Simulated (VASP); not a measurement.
A run of VASP 6.6.1:

File INCAR:

```
PREC = Accurate
ENCUT = 600
EDIFF = 1E-6
ISMEAR = 0
SIGMA = 0.1
LREAL = F
LASPH = T
NELM = 120
ALGO = Normal
ISIF = 2
LWAVE = F
LCHARG = T
GGA = PE
LELF = T
LVHAR = T
NBANDS = 28
GGA_COMPAT = F
```

KPOINTS

```
regular mesh
0
Gamma
  4 4 4
```

File POSCAR:

```
SrTiO3
1.0
    3.9127010000      0.0000000000      0.0000000000
    0.0000000000      3.9127010000      0.0000000000
    0.0000000000      0.0000000000      3.9127010000
Sr Ti O
1 1 3
Direct
    0.0000000000      0.0000000000      0.0000000000
    0.5000000000      0.5000000000      0.5000000000
    0.5000000000      0.0000000000      0.5000000000
    0.5000000000      0.5000000000      0.0000000000
    0.0000000000      0.5000000000      0.5000000000
```

Potentials or basis: VASP PAW PBE potentials, release 64 (Sr_sv, Ti_sv, O).

The run is started by

```bash
$ cat potpaw_PBE.64/Sr_sv/POTCAR potpaw_PBE.64/Ti_sv/POTCAR potpaw_PBE.64/O/POTCAR > POTCAR
$ mpirun -np 1 vasp_std > vasp.out
```

Hardware: 1 thread of Intel Xeon 8481C, with other jobs on the host.

Q: Estimate the wall time of this run.

A: Wall time 20 s on 1 thread of Intel Xeon 8481C, on a shared host, peak memory 0.19 GiB. Counts: scf iterations 16, k points 10.
